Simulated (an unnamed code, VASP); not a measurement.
**HfN: VASP beside the unnamed code**

```
Hf N
1.0
     0.00000    2.22083    2.27381
     2.27381    0.00000    2.27381
     2.27381    2.22083    0.00000
Hf N
1 1
Direct
  0.00000 0.00000 0.00000
  0.50000 0.50000 0.50000
```

Alike in both runs: task single point; functional PBE; k mesh 16 × 16 × 16; no spin polarisation.

|  | VASP | unnamed code |
| --- | --- | --- |
| version | VASP 6.6.1 | unnamed code |
| potentials or method | VASP PAW PBE potentials, release 64 (Hf_pv, N) | scalar-relativistic, plane waves, PAW |
| plane-wave cutoff (eV) | 600 | 420 |
| occupations | methfessel-paxton of order 1, width 0.15 eV | cold, width 0.025 eV |
| valence electrons in the cell | 15 | 31 |

```csv
,VASP,unnamed code,unnamed code less VASP
gap on the k mesh at the Fermi level (eV),none,none,-
pressure (GPa),4.4,6.9,+2.54
"traceless stress, the component that is largest in VASP (GPa)",8.43,8.58,+0.148
```

A gap of «none» marks a metal or a gap that the smearing closes. VASP's potentials hold 15 valence electrons a cell and the unnamed code's 31, so a difference there can come from the potentials and not from the codes.

Neither program's run includes spin-orbit coupling.

How long it took:

- unnamed code: 6.4 s of wall time on 1 thread of an Intel Xeon Platinum 8488C (Sapphire Rapids), started by `dft run input.yaml --threads 1 --pin off --max-ram 2048MiB --backend cpu --events-out ev --progress --plain --runs-dir out`.

Each run was timed once on a host shared with other jobs, which can slow it. A run may also have computed things that aren't shown. The unnamed code was a development build. These times show the scale of the cost.
